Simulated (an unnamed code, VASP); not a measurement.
**One calculation of Hf2Pd2Se2Br2O3, two programs**

File INCAR:

```
SYSTEM = Hf2Pd2Se2Br2O3
ALGO = Normal
EDIFF = 1E-6
EDIFFG = -0.02
ENCUT = 600
GGA = PS
IBRION = 2
ISIF = 3
ISMEAR = -1
LASPH = .TRUE.
LCHARG = .FALSE.
LREAL = .FALSE.
LWAVE = .FALSE.
NELM = 100
NSW = 80
PREC = Accurate
SIGMA = 0.05
```

File KPOINTS:

```
k-points
0
G
  4 4 2
  0 0 0
```

Contents of POSCAR:

```
Hf2Pd2Se2Br2O3
1.0
    5.7589900000      0.0000000000      0.0000000000
   -2.8794900000      4.9874300000      0.0000000000
    0.0000000000      0.0000000000      8.5254700000
Hf Pd Se Br O
2 2 2 2 3
Direct
    0.3333300000      0.6666700000      0.5420100000
    0.6666700000      0.3333300000      0.5420100000
    0.3333300000      0.6666700000      0.1288000000
    0.6666700000      0.3333300000      0.1288000000
    0.3333300000      0.6666700000      0.8557200000
    0.6666700000      0.3333300000      0.8557200000
    0.0000000000      0.0000000000      0.1389500000
    0.0000000000      0.0000000000      0.6538400000
    0.5000000000      0.0000000000      0.4296300000
    0.0000000000      0.5000000000      0.4296300000
    0.5000000000      0.5000000000      0.4296300000
```

File input.yaml:

```yaml
crystal:
  lattice:
    - [5.75899, 0.0, 0.0]
    - [-2.87949, 4.98743, 0.0]
    - [0.0, 0.0, 8.52547]
  atoms:
    - { symbol: Hf, position: [0.33333, 0.66667, 0.54201] }
    - { symbol: Hf, position: [0.66667, 0.33333, 0.54201] }
    - { symbol: Pd, position: [0.33333, 0.66667, 0.1288] }
    - { symbol: Pd, position: [0.66667, 0.33333, 0.1288] }
    - { symbol: Se, position: [0.33333, 0.66667, 0.85572] }
    - { symbol: Se, position: [0.66667, 0.33333, 0.85572] }
    - { symbol: Br, position: [0.0, 0.0, 0.13895] }
    - { symbol: Br, position: [0.0, 0.0, 0.65384] }
    - { symbol: O, position: [0.5, 0.0, 0.42963] }
    - { symbol: O, position: [0.0, 0.5, 0.42963] }
    - { symbol: O, position: [0.5, 0.5, 0.42963] }
kpoints:
  mp_grid: { grid: [4, 4, 2] }
scf:
  occupations: { method: fermi_dirac, width: 0.05 }
hamiltonian:
  xc: pbesol
  pseudopotentials: { kind: all_electron, datasets: crystal }
output:
  forces: true
  stress: true
relax:
  f_tol: 0.02
  max_steps: 60
  cell: {}
```

Alike in both runs: task relaxation of cell and atoms; functional PBEsol; k mesh 4 × 4 × 2; occupations fermi-dirac, width 0.05 eV; no spin polarisation.

|  | VASP | unnamed code |
| --- | --- | --- |
| version | VASP 6.6.1 | unnamed code |
| potentials or method | VASP PAW PBE potentials, release 64 (Hf_pv, Pd, Se, Br, O), cutoff 600 eV | all-electron PAW datasets made for the crystal |

The unnamed code gave:

* gap on the k mesh at the Fermi level, each at its own relaxed structure (eV): none
* relaxed volume (Å³/atom): 20.05
* relaxed length of the cell vector where the two differ most in proportion (Å): 5.591

Problem. What did VASP give for the same quantities?

Solution. gap on the k mesh at the Fermi level, each at its own relaxed structure (eV): none; relaxed volume (Å³/atom): 19.97; relaxed length of the cell vector where the two differ most in proportion (Å): 5.582.

VASP's potentials were made for PBE, not for PBEsol. A gap of «none» marks a metal or a gap that the smearing closes. The unnamed code ran all-electron here, and VASP with PAW potentials.

The k mesh is coarse, so the values compare programs but aren't converged. Spin-orbit coupling is off throughout. Noted on the unnamed code's run: the k mesh is thin for a metal, which can move the energy by tens of meV per atom.

Time and hardware:

- unnamed code: 71 s of wall time on 8 threads of an Intel Xeon 6975P-C (Granite Rapids), started by `dft run input.yaml --threads 8 --pin off --max-ram 24576MiB --backend cpu --events-out ev --progress --plain --runs-dir out`.

Each run was timed once on a host shared with other jobs, which can slow it. The unnamed code's time covers its whole relaxation, of 6 steps. The unnamed code was a development build. These times show the scale of the cost.
